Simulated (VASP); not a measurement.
# BaTiO3 (P4mm) in VASP: further runs

Runs on BaTiO3. Level: PBE. Tasks: electric field gradients.

All numbers are computed with VASP 6.6.1; they aren't measurements. Logs are shortened: lines on timing, memory, paths and dates and some standing lists are left out, and cuts for length are marked.

**1. The cell of the first run**

Symmetry: P4mm, No. 99, tetragonal system. The conventional cell has a = 3.973 Å, b = 3.973 Å, c = 3.991 Å, α = 90.00°, β = 90.00°, γ = 90.00°. Within 3.7 Å of Ba (site symmetry 4mm) lie 12 O at 2.77 to 2.86 Å and 8 Ti at 3.40 to 3.49 Å. Within 2.5 Å of Ti (site symmetry 4mm) lie 6 O at 1.86 to 2.13 Å. O (site symmetry 4mm) has 2 Ti at 1.86 to 2.13 Å within 2.5 Å. Within 2.6 Å of O (site symmetry 2mm) lie 2 Ti at 1.99 Å.

**2. Electric field gradients, PBE (12.60 Å³/atom)**

The input, INCAR:

```
SYSTEM = BaTiO3
PREC = Accurate
ENCUT = 1000
EDIFF = 1E-8
ISMEAR = -1
SIGMA = 0.08
LREAL = .False.
LASPH = .True.
NELM = 120
ALGO = Normal
ISIF = 2
LWAVE = .False.
LCHARG = .False.
GGA = PE
LEFG = .True.
NBANDS = 28
GGA_COMPAT = .False.
```

The input, KPOINTS:

```
regular mesh
0
Gamma
  7 7 7
  0 0 0
```

The input, POSCAR:

```
BaTiO3
1.0
    3.9729548958      0.0000000000      0.0000000000
    0.0000000000      3.9729548958      0.0000000000
    0.0000000000      0.0000000000      3.9910327445
Ba Ti O
1 1 3
Direct
    0.0000000000      0.0000000000      0.0000000000
    0.5000000000      0.5000000000      0.4820000000
    0.5000000000      0.5000000000      0.0160000000
    0.5000000000      0.0000000000      0.5150000000
    0.0000000000      0.5000000000      0.5150000000
```

Potentials or basis: VASP PAW PBE potentials, release 64 (Ba_sv, Ti_sv, O_h).

On the command line:

```bash
$ cat potpaw_PBE.64/Ba_sv/POTCAR potpaw_PBE.64/Ti_sv/POTCAR potpaw_PBE.64/O_h/POTCAR > POTCAR
$ mpirun -np 1 vasp_std > vasp.out
```

OUTCAR:

```text
SYSTEM = BaTiO3
   PREC = Accurate
   ENCUT = 1000
   EDIFF = 1E-8
   ISMEAR = -1
   LREAL = .False.
   LASPH = .True.
   NELM = 120
   ISIF = 2
   GGA = PE

 ion  position               nearest neighbor table
   1  0.000  0.000  0.000-   4 2.77   5 2.77   5 2.77   4 2.77   3 2.81   3 2.81   3 2.81   3 2.81
                             4 2.86   5 2.86   5 2.86   4 2.86   2 3.40   2 3.40   2 3.40   2 3.40
   2  0.500  0.500  0.482-   3 1.86   4 1.99   5 1.99   4 1.99   5 1.99   3 2.13   1 3.40   1 3.40
                             1 3.40   1 3.40   1 3.49   1 3.49   1 3.49   1 3.49
   3  0.500  0.500  0.016-   2 1.86   2 2.13   1 2.81   1 2.81   1 2.81   1 2.81
   4  0.500  0.000  0.515-   2 1.99   2 1.99   1 2.77   1 2.77   1 2.86   1 2.86
   5  0.000  0.500  0.515-   2 1.99   2 1.99   1 2.77   1 2.77   1 2.86   1 2.86

  LATTYP: Found a simple tetragonal cell.
 ALAT       =     3.9729548958
 C/A-ratio  =     1.0045502275

  Lattice vectors:

 A1 = (   3.9729548958,   0.0000000000,   0.0000000000)
 A2 = (   0.0000000000,   3.9729548958,   0.0000000000)
 A3 = (   0.0000000000,   0.0000000000,   3.9910327445)

Analysis of symmetry for initial positions (statically):
=====================================================================
 Subroutine PRICEL returns:
 Original cell was already a primitive cell.

 Routine SETGRP: Setting up the symmetry group for a
 simple tetragonal supercell.

 Subroutine GETGRP returns: Found  8 space group operations
 (whereof  8 operations were pure point group operations)
 out of a pool of 16 trial point group operations.

The static configuration has the point symmetry C_4v.

Analysis of symmetry for dynamics (positions and initial velocities):
=====================================================================
 Subroutine PRICEL returns:
 Original cell was already a primitive cell.

 Routine SETGRP: Setting up the symmetry group for a
 simple tetragonal supercell.

 Subroutine GETGRP returns: Found  8 space group operations
 (whereof  8 operations were pure point group operations)
 out of a pool of 16 trial point group operations.

The dynamic configuration has the point symmetry C_4v.

 Subroutine INISYM returns: Found  8 space group operations
 (whereof  8 operations are pure point group operations),
 and found     1 'primitive' translations

----------------------------------------------------------------------------------------

                                     Primitive cell

  volume of cell :      62.9959

  direct lattice vectors                    reciprocal lattice vectors
     3.972954896  0.000000000  0.000000000     0.251701826  0.000000000  0.000000000
     0.000000000  3.972954896  0.000000000     0.000000000  0.251701826  0.000000000
     0.000000000  0.000000000  3.991032745     0.000000000  0.000000000  0.250561713

  length of vectors
     3.972954896  3.972954896  3.991032745     0.251701826  0.251701826  0.250561713

  position of ions in fractional coordinates (direct lattice)
     0.000000000  0.000000000  0.000000000
     0.500000000  0.500000000  0.482000000
     0.500000000  0.500000000  0.016000000
     0.500000000  0.000000000  0.515000000
     0.000000000  0.500000000  0.515000000

  ion indices of the primitive-cell ions
   primitive index   ion index
                 1           1
                 2           2
                 3           3
                 4           4
                 5           5

----------------------------------------------------------------------------------------

 KPOINTS: regular mesh

Automatic generation of k-mesh.
 Grid dimensions read from file:
 generate k-points for:    7    7    7

 Generating k-lattice:

  Cartesian coordinates                     Fractional coordinates (reciprocal lattice)
[... 46 lines left out ...]
   dimension x,y,z NGXF=    84 NGYF=   84 NGZF=   84
   ions per type =               1   1   3
   NGX,Y,Z   is equivalent  to a cutoff of  17.57, 17.57, 17.50 a.u.
   NGXF,Y,Z  is equivalent  to a cutoff of  35.15, 35.15, 34.99 a.u.
 SYSTEM =  BaTiO3
   PREC   = accura    normal or accurate (medium, high low for compatibility)
   ISTART =      0    job   : 0-new  1-cont  2-samecut
   ICHARG =      2    charge: 1-file 2-atom 10-const
   ISPIN  =      1    spin polarized calculation?
   LNONCOLLINEAR =      F non collinear calculations
   LSORBIT =      F    spin-orbit coupling
   LASPH  =      T    aspherical Exc in radial PAW
   ENCUT  = 1000.0 eV  73.50 Ry    8.57 a.u.  10.24 10.24 10.29*2*pi/ulx,y,z
   NELM   =    120;   NELMIN=  2; NELMDL= -5     # of ELM steps
   EDIFF  = 0.1E-07   stopping-criterion for ELM
   LREAL  =      F    real-space projection
   EDIFFG = 0.1E-06   stopping-criterion for IOM
   NSW    =      0    number of steps for IOM
   IBRION =     -1    ionic relax: 0-MD 1-quasi-New 2-CG
   NFREE  =      0    steps in history (QN), initial steepest desc. (CG)
   ISIF   =      2    stress and relaxation
   ISYM   =      2    0-nonsym 1-usesym 2-fastsym
   POTIM  = 0.5000    time-step for ionic-motion
   TEBEG  =    0.0;   TEEND  =   0.0 temperature during run
   PSTRESS=    0.0 pullay stress
   NELECT =      40.0000    total number of electrons
   NUPDOWN=      -1.0000    fix difference up-down
   EMIN   =  10.00;   EMAX   =-10.00  energy-range for DOS
   EFERMI =   0.00;   METHOD = LEGACY
   ISMEAR =    -1;   SIGMA  =   0.08  broadening in eV -4-tet -1-fermi 0-gaus
   EFERMI_NEDOS =   21; number of points for ismear=-14 and -15
   IALGO  =     38    algorithm
   IMIX   =      4    mixing-type and parameters
     AMIX     =   0.40;   BMIX     =  1.00
     AMIX_MAG =   1.60;   BMIX_MAG =  1.00
  volume/ion in A,a.u.               =      12.60        85.02
  Fermi-wavevector in a.u.,A,eV,Ry     =   1.407097  2.659027 26.938466  1.979921
  Thomas-Fermi vector in A             =   2.529390
   LORBIT       =      0    0 simple, 1 ext, 2 COOP (PROOUT), +10 PAW based schemes
   GGA     = PE    functional components
   LHFCALC =     F    Hartree Fock is set to
   AEXX    =    0.0000 exact exchange contribution
   IVDW    =     0    specifies the selected vdW correction
   LEPSILON=     F    determine dielectric tensor
   LRPA    =     F    only Hartree local field effects (RPA)
 non-spin polarized calculation
  energy-cutoff  :     1000.00
  volume of cell :       63.00
 maximum number of plane-waves:      4552
 NGX is ok and might be reduce to    42

 number of electron      39.9999996 magnetization

 Free energy of the ion-electron system (eV)
  ---------------------------------------------------
  ext. energy  EPLUGINS =         0.00000000
  ---------------------------------------------------
  free energy    TOTEN  =       -39.95760919 eV

  energy without entropy =      -39.95760832  energy(sigma->0) =      -39.95760876

 E-fermi :   5.3333     XC(G=0): -11.3517

 val. band max:        4.2807605926   @ k =   0.4286   0.4286   0.4286
 cond. band min:       6.2031971386   @ k =   0.0000   0.0000   0.0000
 fundamental gap:      1.9224365460
 Fermi energy:         5.3332903555

 k-point     1 :       0.0000    0.0000    0.0000
  band No.  band energies     occupation
      1     -52.1177      2.00000
      2     -28.3854      2.00000
      3     -28.3393      2.00000
      4     -28.3393      2.00000
      5     -20.4493      2.00000
      6     -12.5993      2.00000
[... 733 lines left out ...]
     27      12.8991      0.00000
     28      13.3499      0.00000

 [... further k-points ...]
[... 5 lines left out ...]
  --------------------------------------------------------------------------------------
  -------------------------------------------------------------------------------------
  Total        3.0447356      3.0447356      3.6928300      0.0000000     -0.0000000      0.0000000
  in kB       77.4368375     77.4368375     93.9198387      0.0000000     -0.0000000      0.0000000
  external PRESSURE =      82.9311713 kB  Pullay stress =       0.0000000 kB

 VOLUME and BASIS-vectors are now :
 -----------------------------------------------------------------------------
  energy-cutoff  :     1000.00
  volume of cell :       63.00
      direct lattice vectors                 reciprocal lattice vectors
     3.972954896  0.000000000  0.000000000     0.251701826  0.000000000  0.000000000
     0.000000000  3.972954896  0.000000000     0.000000000  0.251701826  0.000000000
     0.000000000  0.000000000  3.991032745     0.000000000  0.000000000  0.250561713

 POSITION                                       TOTAL-FORCE (eV/Angst)
 -----------------------------------------------------------------------------------
      0.00000      0.00000      0.00000        -0.000000     -0.000000     -0.054366
      1.98648      1.98648      1.92368        -0.000000      0.000000      0.172960
      1.98648      1.98648      0.06386        -0.000000      0.000000      0.176145
      1.98648      0.00000      2.05538        -0.000000     -0.000000     -0.147369
      0.00000      1.98648      2.05538         0.000000     -0.000000     -0.147369
 -----------------------------------------------------------------------------------
    total drift:                                0.000000     -0.000000      0.004003

  FREE ENERGIE OF THE ION-ELECTRON SYSTEM (eV)
  ---------------------------------------------------
  free  energy   TOTEN  =       -39.9576091890 eV

  energy  without entropy=      -39.9576083235  energy(sigma->0) =      -39.95760876

 Electric field gradients (V/A^2)
---------------------------------------------------------------------
 ion       V_xx      V_yy      V_zz      V_xy      V_xz      V_yz
---------------------------------------------------------------------
   1       2.231     2.231    -4.462     0.000    -0.000    -0.000
   2       0.942     0.942    -1.884    -0.000    -0.000     0.000
   3      -7.414    -7.414    14.828     0.000    -0.000     0.000
   4     -12.378    25.779   -13.401    -0.000     0.000    -0.000
   5      25.779   -12.378   -13.401     0.000     0.000     0.000
---------------------------------------------------------------------

 Electric field gradients after diagonalization (V/A^2)
 (convention: |V_zz| > |V_xx| > |V_yy|)
----------------------------------------------------------------------
 ion       V_xx      V_yy      V_zz     asymmetry (V_yy - V_xx)/ V_zz
----------------------------------------------------------------------
   1       2.231     2.231    -4.462       0.000
   2       0.942     0.942    -1.884       0.000
   3      -7.414    -7.414    14.828       0.000
   4     -13.401   -12.378    25.779       0.040
   5     -13.401   -12.378    25.779       0.040
----------------------------------------------------------------------

           NMR quadrupolar parameters

 Cq : quadrupolar parameter    Cq=e*Q*V_zz/h
 eta: asymmetry parameters     (V_yy - V_xx)/ V_zz
 Q  : nuclear electric quadrupole moment in mb (millibarn)
----------------------------------------------------------------------
 ion       Cq(MHz)       eta       Q (mb)
----------------------------------------------------------------------
   1      -0.011       0.000       1.000
   2      -0.005       0.000       1.000
   3       0.036       0.000       1.000
   4       0.062       0.040       1.000
   5       0.062       0.040       1.000
----------------------------------------------------------------------
```

Run time: 6.7 min. Hardware: 1 thread of AMD EPYC, shared host; peak memory 0.36 GiB.

What came out:

| Item | Value |
| --- | --- |
| Free energy | -39.9576 eV |
| Pressure | 8.3 GPa |
| Largest force | 0.176 eV/Å |
| Band gap on the k mesh | 1.92 eV (least direct gap 2.14 eV) |
| Largest electric field gradient by atom | Ba -4.5; Ti -1.9; O +14.8, +25.8 (each value once) V/Å² |

Forces on the atoms (eV/Å):
```
Ba   0.000  0.000 -0.054
Ti   0.000  0.000  0.173
O    0.000  0.000  0.176
O    0.000  0.000 -0.147
O    0.000  0.000 -0.147
```

Electric field gradients, principal values (V/Å²):
```tsv
atom	least	middle	greatest (by size)
1 Ba	2.231	2.231	-4.462
2 Ti	0.942	0.942	-1.884
3 O	-7.414	-7.414	14.828
4 O	-12.378	-13.401	25.779
5 O	-12.378	-13.401	25.779
```

Caveat: the cell stands under pressure; without QUAD_EFG the Cq values of the log hold for a quadrupole moment of 1 mb, not for the nuclei; spin-orbit coupling is left out, which moves the levels of the heavy elements.

**3. Electric field gradients, PBE**

This run uses another cell than the first one, of 12.86 Å³/atom.

The input, INCAR:

```
SYSTEM = BaTiO3
ALGO = Normal
EDIFF = 1E-8
ENCUT = 1000
GGA = PE
GGA_COMPAT = .FALSE.
ISIF = 2
ISMEAR = -1
LASPH = .TRUE.
LCHARG = .FALSE.
LEFG = .TRUE.
LREAL = .FALSE.
LWAVE = .FALSE.
NBANDS = 28
NELM = 120
PREC = Accurate
SIGMA = 0.08
```

The input, KPOINTS:

```
k-points
0
G
  7 7 7
  0 0 0
```

POSCAR: that of step 2 with these lines changed.

```diff
@@ -2,5 +2,5 @@
 1.0
-    3.9729548958      0.0000000000      0.0000000000
-    0.0000000000      3.9729548958      0.0000000000
-    0.0000000000      0.0000000000      3.9910327445
+    3.9998000000      0.0000000000      0.0000000000
+    0.0000000000      3.9998000000      0.0000000000
+    0.0000000000      0.0000000000      4.0180000000
 Ba Ti O
```

Potentials or basis: VASP PAW PBE potentials, release 64 (Ba_sv, Ti_sv, O_h).

On the command line:

```bash
$ cat potpaw_PBE.64/Ba_sv/POTCAR potpaw_PBE.64/Ti_sv/POTCAR potpaw_PBE.64/O_h/POTCAR > POTCAR
$ mpirun -np 1 vasp_std > vasp.out
```

OUTCAR:

```text
SYSTEM = BaTiO3
   EDIFF = 1E-8
   ENCUT = 1000
   GGA = PE
   ISIF = 2
   ISMEAR = -1
   LASPH = .TRUE.
   LREAL = .FALSE.
   NELM = 120
   PREC = Accurate

 ion  position               nearest neighbor table
   1  0.000  0.000  0.000-   4 2.79   5 2.79   5 2.79   4 2.79   3 2.83   3 2.83   3 2.83   3 2.83
                             4 2.88   5 2.88   5 2.88   4 2.88   2 3.43   2 3.43   2 3.43   2 3.43
   2  0.500  0.500  0.482-   3 1.87   4 2.00   5 2.00   4 2.00   5 2.00   3 2.15   1 3.43   1 3.43
                             1 3.43   1 3.43   1 3.51   1 3.51   1 3.51   1 3.51
   3  0.500  0.500  0.016-   2 1.87   2 2.15   1 2.83   1 2.83   1 2.83   1 2.83
   4  0.500  0.000  0.515-   2 2.00   2 2.00   1 2.79   1 2.79   1 2.88   1 2.88
   5  0.000  0.500  0.515-   2 2.00   2 2.00   1 2.79   1 2.79   1 2.88   1 2.88

  LATTYP: Found a simple tetragonal cell.
 ALAT       =     3.9998000000
 C/A-ratio  =     1.0045502275

  Lattice vectors:

 A1 = (   3.9998000000,   0.0000000000,   0.0000000000)
 A2 = (   0.0000000000,   3.9998000000,   0.0000000000)
 A3 = (   0.0000000000,   0.0000000000,   4.0180000000)

Analysis of symmetry for initial positions (statically):
=====================================================================
 Subroutine PRICEL returns:
 Original cell was already a primitive cell.

 Routine SETGRP: Setting up the symmetry group for a
 simple tetragonal supercell.

 Subroutine GETGRP returns: Found  8 space group operations
 (whereof  8 operations were pure point group operations)
 out of a pool of 16 trial point group operations.

The static configuration has the point symmetry C_4v.

[... 923 lines left out ...]
  --------------------------------------------------------------------------------------
  -------------------------------------------------------------------------------------
  Total        1.6125393      1.6125393      2.2142796      0.0000000      0.0000000      0.0000000
  in kB       40.1915175     40.1915175     55.1895116      0.0000000      0.0000000      0.0000000
  external PRESSURE =      45.1908489 kB  Pullay stress =       0.0000000 kB

 VOLUME and BASIS-vectors are now :
 -----------------------------------------------------------------------------
  energy-cutoff  :     1000.00
  volume of cell :       64.28
      direct lattice vectors                 reciprocal lattice vectors
     3.999800000  0.000000000  0.000000000     0.250012501  0.000000000  0.000000000
     0.000000000  3.999800000  0.000000000     0.000000000  0.250012501  0.000000000
     0.000000000  0.000000000  4.018000000     0.000000000  0.000000000  0.248880040

 POSITION                                       TOTAL-FORCE (eV/Angst)
 -----------------------------------------------------------------------------------
      0.00000      0.00000      0.00000         0.000000      0.000000     -0.067020
      1.99990      1.99990      1.93668         0.000000     -0.000000      0.055839
      1.99990      1.99990      0.06429         0.000000     -0.000000      0.325930
      1.99990      0.00000      2.06927         0.000000      0.000000     -0.157374
      0.00000      1.99990      2.06927        -0.000000      0.000000     -0.157374
 -----------------------------------------------------------------------------------
    total drift:                                0.000000     -0.000000      0.003245

  FREE ENERGIE OF THE ION-ELECTRON SYSTEM (eV)
  ---------------------------------------------------
  free  energy   TOTEN  =       -40.0088478240 eV

  energy  without entropy=      -40.0088466809  energy(sigma->0) =      -40.00884725

 Electric field gradients (V/A^2)
---------------------------------------------------------------------
 ion       V_xx      V_yy      V_zz      V_xy      V_xz      V_yz
---------------------------------------------------------------------
   1       2.225     2.225    -4.450    -0.000    -0.000     0.000
   2       0.950     0.950    -1.900     0.000    -0.000     0.000
   3      -8.253    -8.253    16.505     0.000     0.000     0.000
   4     -13.238    27.454   -14.215    -0.000     0.000     0.000
   5      27.454   -13.238   -14.215     0.000     0.000    -0.000
---------------------------------------------------------------------

 Electric field gradients after diagonalization (V/A^2)
 (convention: |V_zz| > |V_xx| > |V_yy|)
----------------------------------------------------------------------
 ion       V_xx      V_yy      V_zz     asymmetry (V_yy - V_xx)/ V_zz
----------------------------------------------------------------------
   1       2.225     2.225    -4.450       0.000
   2       0.950     0.950    -1.900       0.000
   3      -8.253    -8.253    16.505       0.000
   4     -14.215   -13.238    27.454       0.036
   5     -14.215   -13.238    27.454       0.036
----------------------------------------------------------------------

           NMR quadrupolar parameters

 Cq : quadrupolar parameter    Cq=e*Q*V_zz/h
 eta: asymmetry parameters     (V_yy - V_xx)/ V_zz
 Q  : nuclear electric quadrupole moment in mb (millibarn)
----------------------------------------------------------------------
 ion       Cq(MHz)       eta       Q (mb)
----------------------------------------------------------------------
   1      -0.011       0.000       1.000
   2      -0.005       0.000       1.000
   3       0.040       0.000       1.000
   4       0.066       0.036       1.000
   5       0.066       0.036       1.000
----------------------------------------------------------------------
```

Run time: 4.6 min. Hardware: 1 thread of AMD EPYC 7R13 (Zen 3), shared host; peak memory 0.36 GiB.

Results:

```yaml
Free_energy: -40.0088 eV
Pressure: 4.5 GPa
Largest_force: 0.326 eV/Å
Band_gap_on_the_k_mesh: 1.88 eV (least direct gap 2.11 eV)
Largest_electric_field_gradient_by_atom: Ba -4.5; Ti -1.9; O +16.5, +27.5 (each value once) V/Å²
```

Forces on the atoms (eV/Å):
```
Ba   0.000  0.000 -0.067
Ti   0.000  0.000  0.056
O    0.000  0.000  0.326
O    0.000  0.000 -0.157
O    0.000  0.000 -0.157
```

Stress tensor (GPa, compression positive):
```
4.02 0.00 0.00
0.00 4.02 0.00
0.00 0.00 5.52
```

Levels at points of the mesh, in eV from the valence-band top:
| k point | band 18 | band 19 | band 20 | band 21 | band 22 | band 23 |
| --- | --- | --- | --- | --- | --- | --- |
| (0.00, 0.00, 0.00) | -0.26 | -0.23 | -0.23 | 1.88 | 2.17 | 2.17 |

Electric field gradients, principal values (V/Å²):
```
atom    least   middle  greatest (by size)
1 Ba    2.225    2.225              -4.450
2 Ti    0.950    0.950              -1.900
 3 O   -8.253   -8.253              16.505
 4 O  -13.238  -14.215              27.454
 5 O  -13.238  -14.215              27.454
```

Caveat: the cell stands under pressure; without QUAD_EFG the Cq values of the log hold for a quadrupole moment of 1 mb, not for the nuclei; spin-orbit coupling is left out, which moves the levels of the heavy elements.

(Part 1 of 2 ends here.)
